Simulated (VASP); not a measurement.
Runs of VASP 6.6.1 on Fe. The structure is that of space group Im-3m (No. 229), or close to it. The cells are those of the table. 

```csv
cell,gap on the mesh (eV),pressure (GPa),moment (μB)
"a = 2.293 Å, angles 109.5°, 1 atom",none,48.9,(b)
"a = 2.592 Å, angles 109.5°, 1 atom",none,-24.8,2.60
"a = 2.692 Å, angles 109.5°, 1 atom",none,-30.1,2.72
"a = 2.393 Å, angles 109.5°, 1 atom",none,(a),2.06
"a = 2.327 Å, angles 110.6, 110.6, 107.2°, 1 atom",none,32.2,1.91
```

Alike in all rows: task single point; level PBEsol; potentials or basis VASP PAW PBE potentials, release 64 (Fe); spin collinear, ferromagnetic start; k mesh 24 × 24 × 24; cutoff (eV) 520; smearing gaussian 0.15 eV.

Question: Fill in the values left out.

Answer: (a) 6.0; (b) 1.83.

Caveats: the PAW data sets were made with another functional, which shifts forces and pressure a little; the cell stands under pressure (at least some runs); the cell stands under tension (at least some runs); the stress differs along the axes, from 27 to 35 GPa (at least some runs).

A gap of «none» marks levels without a gap at the run's occupations.

Time and hardware: 5 timed runs behind this (PBEsol single point) took 92 s to 3.9 min of wall time each (median 1.7 min), on one MPI rank of Intel Xeon Platinum 8259CL (Skylake/Cascade Lake). Launch command: `mpirun -np 1 vasp_std > vasp.out`. The hosts were shared with other jobs, which can slow a run.
